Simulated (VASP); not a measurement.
# Bi (P6_3/mmc) in VASP: a series of runs

The runs below take Bi through single point, relaxation of cell and atoms, with BLYP.

Everything below comes from runs of VASP 6.6.1. Logs are shortened: lines on timing, memory, paths and dates and some standing lists are left out, and cuts for length are marked.

## (1) The cell of the first run

Symmetry: P6_3/mmc, No. 194, hexagonal system. The conventional cell has a = 3.675 Å, b = 3.675 Å, c = 6.099 Å, α = 90.00°, β = 90.00°, γ = 120.00°. Within 4.8 Å of Bi (site symmetry -6m2) lie 12 Bi at 3.67 to 3.71 Å.

This isn't the form of Bi at room conditions, which is rhombohedral.

## (2) Single point, BLYP (35.66 Å³/atom)

The input, INCAR:

```
PREC = Accurate
ENCUT = 520
EDIFF = 1E-6
ISMEAR = -1
SIGMA = 0.1
LREAL = False
LASPH = True
NELM = 60
ALGO = Normal
ISIF = 2
LWAVE = False
LCHARG = False
GGA = B5
ALDAX = 1.0
AGGAX = 1.0
AGGAC = 1.0
ALDAC = 0.0
NBANDS = 22
```

The input, KPOINTS:

```
regular mesh
0
Gamma
  11 11 6
```

The input, POSCAR:

```
Bi
1.0
    3.6746882332      0.0000000000      0.0000000000
   -1.8373441166      3.1823733609      0.0000000000
    0.0000000000      0.0000000000      6.0988960524
Bi
2
Direct
    0.3333333333      0.6666666667      0.2500000000
    0.6666666667      0.3333333333      0.7500000000
```

Potentials or basis: VASP PAW PBE potentials, release 64 (Bi_d).

Launch:

```console
> cat potpaw_PBE.64/Bi_d/POTCAR > POTCAR
> mpirun -np 1 vasp_std > vasp.out
```

OUTCAR:

```text
PREC = Accurate
   ENCUT = 520
   EDIFF = 1E-6
   ISMEAR = -1
   LREAL = False
   LASPH = True
   NELM = 60
   ISIF = 2
   GGA = B5

 ion  position               nearest neighbor table
   1  0.333  0.667  0.250-   2 3.71   2 3.71   2 3.71   2 3.71   2 3.71   2 3.71
   2  0.667  0.333  0.750-   1 3.71   1 3.71   1 3.71   1 3.71   1 3.71   1 3.71

  LATTYP: Found a hexagonal cell.
 ALAT       =     3.6746882332
 C/A-ratio  =     1.6597043519

  Lattice vectors:

 A1 = (   3.6746882332,   0.0000000000,   0.0000000000)
 A2 = (  -1.8373441166,   3.1823733609,   0.0000000000)
 A3 = (   0.0000000000,   0.0000000000,   6.0988960524)

Analysis of symmetry for initial positions (statically):
=====================================================================
 Subroutine PRICEL returns:
 Original cell was already a primitive cell.

 Routine SETGRP: Setting up the symmetry group for a
 hexagonal supercell.

 Subroutine GETGRP returns: Found 24 space group operations
 (whereof 12 operations were pure point group operations)
 out of a pool of 24 trial point group operations.

The static configuration has the point symmetry D_3d.
 The point group associated with its full space group is D_6h.

Analysis of symmetry for dynamics (positions and initial velocities):
=====================================================================
 Subroutine PRICEL returns:
 Original cell was already a primitive cell.

 Routine SETGRP: Setting up the symmetry group for a
 hexagonal supercell.

 Subroutine GETGRP returns: Found 24 space group operations
 (whereof 12 operations were pure point group operations)
 out of a pool of 24 trial point group operations.

The dynamic configuration has the point symmetry D_3d.
 The point group associated with its full space group is D_6h.

 Subroutine INISYM returns: Found 24 space group operations
 (whereof 12 operations are pure point group operations),
 and found     1 'primitive' translations

----------------------------------------------------------------------------------------

                                     Primitive cell

  volume of cell :      71.3219

  direct lattice vectors                    reciprocal lattice vectors
     3.674688233  0.000000000  0.000000000     0.272131930  0.157115443  0.000000000
    -1.837344117  3.182373361  0.000000000     0.000000000  0.314230886  0.000000000
[... 79 lines left out ...]
   ISPIN  =      1    spin polarized calculation?
   LNONCOLLINEAR =      F non collinear calculations
   LSORBIT =      F    spin-orbit coupling
   LASPH  =      T    aspherical Exc in radial PAW
   ENCUT  =  520.0 eV  38.22 Ry    6.18 a.u.   6.83  6.83 11.34*2*pi/ulx,y,z
   NELM   =     60;   NELMIN=  2; NELMDL= -5     # of ELM steps
   EDIFF  = 0.1E-05   stopping-criterion for ELM
   LREAL  =      F    real-space projection
   EDIFFG = 0.1E-04   stopping-criterion for IOM
   NSW    =      0    number of steps for IOM
   IBRION =     -1    ionic relax: 0-MD 1-quasi-New 2-CG
   NFREE  =      0    steps in history (QN), initial steepest desc. (CG)
   ISIF   =      2    stress and relaxation
   ISYM   =      2    0-nonsym 1-usesym 2-fastsym
   POTIM  = 0.5000    time-step for ionic-motion
   TEBEG  =    0.0;   TEEND  =   0.0 temperature during run
   PSTRESS=    0.0 pullay stress
   NELECT =      30.0000    total number of electrons
   NUPDOWN=      -1.0000    fix difference up-down
   EMIN   =  10.00;   EMAX   =-10.00  energy-range for DOS
   EFERMI =   0.00;   METHOD = LEGACY
   ISMEAR =    -1;   SIGMA  =   0.10  broadening in eV -4-tet -1-fermi 0-gaus
   EFERMI_NEDOS =   21; number of points for ismear=-14 and -15
   IALGO  =     38    algorithm
   IMIX   =      4    mixing-type and parameters
     AMIX     =   0.40;   BMIX     =  1.00
     AMIX_MAG =   1.60;   BMIX_MAG =  1.00
  volume/ion in A,a.u.               =      35.66       240.65
  Fermi-wavevector in a.u.,A,eV,Ry     =   1.226613  2.317963 20.471052  1.504580
  Thomas-Fermi vector in A             =   2.361607
   LORBIT       =      0    0 simple, 1 ext, 2 COOP (PROOUT), +10 PAW based schemes
   GGA     = B5    functional components
   LHFCALC =     F    Hartree Fock is set to
   AEXX    =    0.0000 exact exchange contribution
   IVDW    =     0    specifies the selected vdW correction
   LEPSILON=     F    determine dielectric tensor
   LRPA    =     F    only Hartree local field effects (RPA)
 non-spin polarized calculation
  energy-cutoff  :      520.00
  volume of cell :       71.32
 maximum number of plane-waves:      1936
 NGX is ok and might be reduce to    28

 number of electron      30.0000003 magnetization

 Free energy of the ion-electron system (eV)
  ---------------------------------------------------
  ext. energy  EPLUGINS =         0.00000000
  ---------------------------------------------------
  free energy    TOTEN  =        -5.93357804 eV

  energy without entropy =       -5.88816262  energy(sigma->0) =       -5.91087033

 E-fermi :   6.8619     XC(G=0):  -9.0500

 val. band max:        6.8531260106   @ k =   0.3636   0.0909   0.0000
 cond. band min:       6.8772389015   @ k =   0.1818   0.0000   0.1667
 fundamental gap:      0.0241128909
 Fermi energy:         6.8619280649

 k-point     1 :       0.0000    0.0000    0.0000
  band No.  band energies     occupation
      1     -16.0811      2.00000
      2     -16.0689      2.00000
      3     -16.0639      2.00000
      4     -16.0639      2.00000
      5     -16.0593      2.00000
      6     -16.0593      2.00000
[... 589 lines left out ...]
     21      15.1273      0.00000
     22      16.1326      0.00000

 [... further k-points ...]

------------------------ aborting loop because EDIFF is reached ----------------------------------------

  FORCE on cell =-STRESS in cart. coord.  units (eV):
  Direction    XX          YY          ZZ          XY          YZ          ZX
  --------------------------------------------------------------------------------------
  -------------------------------------------------------------------------------------
  Total       -0.7167649     -0.7167649     -0.4621706      0.0000000      0.0000000      0.0000000
  in kB      -16.1014292    -16.1014292    -10.3822160      0.0000000      0.0000000      0.0000000
  external PRESSURE =     -14.1950248 kB  Pullay stress =       0.0000000 kB

 VOLUME and BASIS-vectors are now :
 -----------------------------------------------------------------------------
  energy-cutoff  :      520.00
  volume of cell :       71.32
      direct lattice vectors                 reciprocal lattice vectors
     3.674688233  0.000000000  0.000000000     0.272131930  0.157115443  0.000000000
    -1.837344117  3.182373361  0.000000000     0.000000000  0.314230886  0.000000000
     0.000000000  0.000000000  6.098896052     0.000000000  0.000000000  0.163964100

 POSITION                                       TOTAL-FORCE (eV/Angst)
 -----------------------------------------------------------------------------------
     -0.00000      2.12158      1.52472        -0.000000      0.000000      0.000000
      1.83734      1.06079      4.57417         0.000000      0.000000      0.000000
 -----------------------------------------------------------------------------------
    total drift:                               -0.000000      0.000000      0.000000

  FREE ENERGIE OF THE ION-ELECTRON SYSTEM (eV)
  ---------------------------------------------------
  free  energy   TOTEN  =        -5.9335780387 eV

  energy  without entropy=       -5.8881626220  energy(sigma->0) =       -5.91087033
```

OSZICAR:

```text
N       E                     dE             d eps       ncg     rms          rms(c)
DAV:   1     0.307512363453E+03    0.30751E+03   -0.16226E+04  2822   0.162E+03
DAV:   2     0.198691265861E+02   -0.28764E+03   -0.28087E+03  2852   0.433E+02
DAV:   3    -0.508402253241E+01   -0.24953E+02   -0.24632E+02  3416   0.142E+02
DAV:   4    -0.592915450895E+01   -0.84513E+00   -0.84474E+00  3436   0.287E+01
DAV:   5    -0.596730479704E+01   -0.38150E-01   -0.38149E-01  4088   0.549E+00    0.789E-01
DAV:   6    -0.593732682677E+01    0.29978E-01   -0.63766E-02  3488   0.302E+00    0.322E-01
DAV:   7    -0.593322527275E+01    0.41016E-02   -0.24096E-02  3838   0.177E+00    0.114E-01
DAV:   8    -0.593357894466E+01   -0.35367E-03   -0.13774E-03  3220   0.377E-01    0.214E-02
DAV:   9    -0.593357266513E+01    0.62795E-05   -0.69662E-05  4224   0.894E-02    0.870E-03
DAV:  10    -0.593357779964E+01   -0.51345E-05   -0.11352E-05  2898   0.284E-02    0.240E-03
DAV:  11    -0.593357803868E+01   -0.23903E-06   -0.78818E-07  2206   0.131E-02
   1 F= -.59335780E+01 E0= -.59108703E+01  d E =-.454154E-01
```

It took 34 s on 1 thread of Intel Xeon 6975P-C (Granite Rapids), shared host; peak memory 0.22 GiB.

Results:

```
Free energy            : -5.9336 eV
Pressure               : -1.4 GPa
Band gap on the k mesh : zero (bands 15 and 16 overlap by 5.37 eV)
```

Caveat: the PAW data sets were made with another functional, which shifts forces and pressure a little; spin-orbit coupling is left out, which moves the levels of the heavy elements.

## (3) Single point, BLYP (37.03 Å³/atom)

This run uses another cell than the first one, of 37.03 Å³/atom.

The input, INCAR:

```
SYSTEM = Bi
AGGAC = 1.0 ; AGGAX = 1.0
ALDAC = 0.0 ; ALDAX = 1.0
ALGO = Normal ; EDIFF = 1E-7
ENCUT = 520 ; GGA = B5
ISIF = 2 ; ISMEAR = -1
LASPH = .TRUE. ; LCHARG = .TRUE.
LELF = .TRUE. ; LREAL = .FALSE.
LVHAR = .TRUE. ; LWAVE = .FALSE.
NBANDS = 22 ; NELM = 80
PREC = Accurate ; SIGMA = 0.1
```

The input, KPOINTS:

```
k-points
0
G
  11 11 6
  0 0 0
```

The input, POSCAR:

```
Bi
1.0
    3.7212082126      0.0000000000      0.0000000000
   -1.8606041063      3.2226608449      0.0000000000
    0.0000000000      0.0000000000      6.1761054647
Bi
2
Direct
    0.3333333333      0.6666666667      0.2500000000
    0.6666666667      0.3333333333      0.7500000000
```

Potentials or basis: VASP PAW PBE potentials, release 64 (Bi_d).

Launch:

```console
> cat potpaw_PBE.64/Bi_d/POTCAR > POTCAR
> mpirun -np 1 vasp_std > vasp.out
```

It took 40 s on 1 thread of Intel Xeon 6975P-C (Granite Rapids), shared host; peak memory 0.23 GiB.

It converged, with:

```yaml
Free_energy: -5.9002 eV
Pressure: -2.6 GPa
Band_gap_on_the_k_mesh: zero (bands 15 and 16 overlap by 5.09 eV)
```

Stress tensor (GPa, compression positive):
```
-2.82  0.00  0.00
 0.00 -2.82  0.00
 0.00  0.00 -2.17
```

Levels at points of the mesh, in eV from the Fermi level:
```
           k point  band 11  band 12  band 13  band 14  band 15  band 16  band 17  band 18  band 19  band 20
(0.00, 0.00, 0.00)   -12.57   -10.66    -4.24     2.66     2.66     3.59     3.78     3.78     6.67     7.34
(0.00, 0.00, 0.50)   -11.80   -11.80    -1.15    -1.15     3.19     3.19     3.19     3.19     7.50     7.50
```

Caveat: the PAW data sets were made with another functional, which shifts forces and pressure a little; spin-orbit coupling is left out, which moves the levels of the heavy elements.

## (4) Single point, BLYP (38.40 Å³/atom)

This run uses another cell than the first one, of 38.40 Å³/atom.

The input, INCAR:

```
SYSTEM = Bi
PREC     = Accurate       ! precision mode
ENCUT    = 520            ! plane-wave cutoff, eV
EDIFF    = 1E-6           ! SCF threshold, eV
ISMEAR   = -1             ! smearing method
SIGMA    = 0.1            ! smearing width, eV
LREAL    = .False.        ! projectors in reciprocal space
LASPH    = .True.         ! aspherical terms in the spheres
NELM     = 60             ! most SCF steps
ALGO     = Normal         ! electronic algorithm
ISIF     = 2              ! what is computed and relaxed
LWAVE    = .False.        ! write WAVECAR
LCHARG   = .False.        ! write CHGCAR
GGA      = B5             ! functional
ALDAX    = 1.0          
AGGAX    = 1.0          
AGGAC    = 1.0          
ALDAC    = 0.0          
NBANDS   = 22             ! bands
```

The input, KPOINTS:

```
Automatic mesh
0
Gamma
  11 11 6
  0 0 0
```

The input, POSCAR:

```
Bi
1.0
    3.7665932735      0.0000000000      0.0000000000
   -1.8832966368      3.2619654605      0.0000000000
    0.0000000000      0.0000000000      6.2514312478
Bi
2
Direct
    0.3333333333      0.6666666667      0.2500000000
    0.6666666667      0.3333333333      0.7500000000
```

Launch:

```console
> cat potpaw_PBE.64/Bi_d/POTCAR > POTCAR
> mpirun -np 1 vasp_std > vasp.out
```

It took 37 s on 1 thread of Intel Xeon 6975P-C (Granite Rapids), shared host; peak memory 0.23 GiB.

The run converged. Its results:

* Free energy: -5.8487 eV
* Pressure: -3.6 GPa
* Band gap on the k mesh: zero (bands 15 and 16 overlap by 4.83 eV)

Stress tensor (GPa, compression positive):
```
-3.80  0.00  0.00
 0.00 -3.80  0.00
 0.00  0.00 -3.07
```

Levels at points of the mesh, in eV from the Fermi level:
```tsv
k point	band 12	band 13	band 14	band 15	band 16	band 17	band 18	band 19
(0.00, 0.00, 0.00)	-10.61	-4.05	2.53	2.53	3.40	3.58	3.58	6.53
(0.00, 0.00, 0.50)	-11.66	-1.13	-1.13	3.03	3.03	3.03	3.03	7.33
```

Caveat: the cell stands under tension; the PAW data sets were made with another functional, which shifts forces and pressure a little; spin-orbit coupling is left out, which moves the levels of the heavy elements.

## (5) Relaxation of cell and atoms, BLYP

This run uses another cell than the first one, of 31.85 Å³/atom.

The input, INCAR:

```
PREC = Accurate
ENCUT = 600
EDIFF = 1E-6
ISMEAR = -1
SIGMA = 0.1
LREAL = F
LASPH = T
NELM = 80
ALGO = Normal
ISIF = 3
LWAVE = F
LCHARG = F
GGA = B5
ALDAX = 1.0
AGGAX = 1.0
AGGAC = 1.0
ALDAC = 0.0
IBRION = 2
NSW = 80
EDIFFG = -0.01
```

The input, KPOINTS:

```
Automatic mesh
0
Gamma
  10 10 6
```

The input, POSCAR:

```
Bi
1.0
    3.5579831475      0.0000000000      0.0000000000
   -1.7789915738      3.0813037920      0.0000000000
    0.0000000000      0.0000000000      5.8101864799
Bi
2
Direct
    0.3333333333      0.6666666667      0.2500000000
    0.6666666667      0.3333333333      0.7500000000
```

Launch:

```console
> cat potpaw_PBE.64/Bi_d/POTCAR > POTCAR
> mpirun -np 1 vasp_std > vasp.out
```

It took 3.5 min on 1 thread of Intel Xeon 6975P-C (Granite Rapids), shared host; peak memory 0.23 GiB.

It converged, with:

- Free energy: -5.9460 eV
- Relaxed volume: 34.34 Å³/atom
- Relaxed cell: a = 3.629 Å, b = 3.629 Å, c = 6.023 Å, α = 90.00°, β = 90.00°, γ = 120.00°
- Space group after relaxing (to 0.1 Å): P6_3/mmc (No. 194)
- Energy gained by relaxing: 28.3 meV/atom
- Ionic steps: 9
- Pressure after relaxing: 0.0 GPa
- Band gap on the k mesh: zero (bands 15 and 16 overlap by 5.67 eV)

The path:
```tsv
step	energy change (eV)	largest force (eV/Å)	pressure (GPa)	volume (Å³)
1	0.0000	0.0000	3.79	63.70
2	-0.0470	0.0000	-1.25	70.89
3	-0.0555	0.0000	0.00	68.70
4	-0.0555	0.0000	-0.08	68.80
5	-0.0561	0.0000	-0.07	68.81
6	-0.0565	0.0000	-0.05	68.81
7	-0.0565	0.0000	-0.05	68.81
8	-0.0565	0.0000	-0.05	68.81
9	-0.0565	0.0000	0.03	68.69
```

Final structure:
```yaml
crystal:
  lattice:
    - [3.62878, 0.00000, 0.00000]
    - [-1.81439, 3.14262, 0.00000]
    - [0.00000, 0.00000, 6.02323]
  atoms:
    - { symbol: Bi, position: [0.33333, 0.66667, 0.25000] }
    - { symbol: Bi, position: [0.66667, 0.33333, 0.75000] }
```

Levels at points of the mesh, in eV from the Fermi level:
```tsv
k point	band 12	band 13	band 14	band 15	band 16	band 17	band 18	band 19
(0.00, 0.00, 0.00)	-10.80	-4.67	2.93	2.93	4.00	4.20	4.20	6.98
(0.50, 0.00, 0.00)	-9.91	-4.02	-2.80	-1.71	0.33	0.38	2.80	5.12
(0.00, 0.00, 0.50)	-12.16	-1.21	-1.21	3.53	3.53	3.53	3.53	7.85
(0.50, 0.00, 0.50)	-10.29	-4.27	-4.27	1.15	1.15	1.37	1.37	5.74
```

Caveat: the PAW data sets were made with another functional, which shifts forces and pressure a little; spin-orbit coupling is left out, which moves the levels of the heavy elements.

## (6) Summary

| task | cell | k mesh | cutoff (eV) | gap on the mesh (eV) | pressure (GPa) |
| --- | --- | --- | --- | --- | --- |
| single point | a = 3.675, b = 3.675, c = 6.099 Å, angles 90.0, 90.0, 120.0°, 2 atoms | 11 × 11 × 6 | 520 | none | -1.4 |
| single point | a = 3.721, b = 3.721, c = 6.176 Å, angles 90.0, 90.0, 120.0°, 2 atoms | 11 × 11 × 6 | 520 | none | -2.6 |
| single point | a = 3.767, b = 3.767, c = 6.251 Å, angles 90.0, 90.0, 120.0°, 2 atoms | 11 × 11 × 6 | 520 | none | -3.6 |
| relaxation of cell and atoms | relaxed from a = 3.558, b = 3.558, c = 5.810 Å, angles 90.0, 90.0, 120.0°, 2 atoms | 10 × 10 × 6 | 600 | none | 0.0 |

Alike in all rows: level BLYP; potentials or basis VASP PAW PBE potentials, release 64 (Bi_d); no spin polarisation; smearing fermi-dirac 0.1 eV.

Caveats: the PAW data sets were made with another functional, which shifts forces and pressure a little; spin-orbit coupling is left out, which moves the levels of the heavy elements; the cell stands under tension (at least some runs).

Absolute energies hang on the potentials; compare differences alone.

The gap in the log of VASP goes by the Fermi energy; the results here count the filled bands.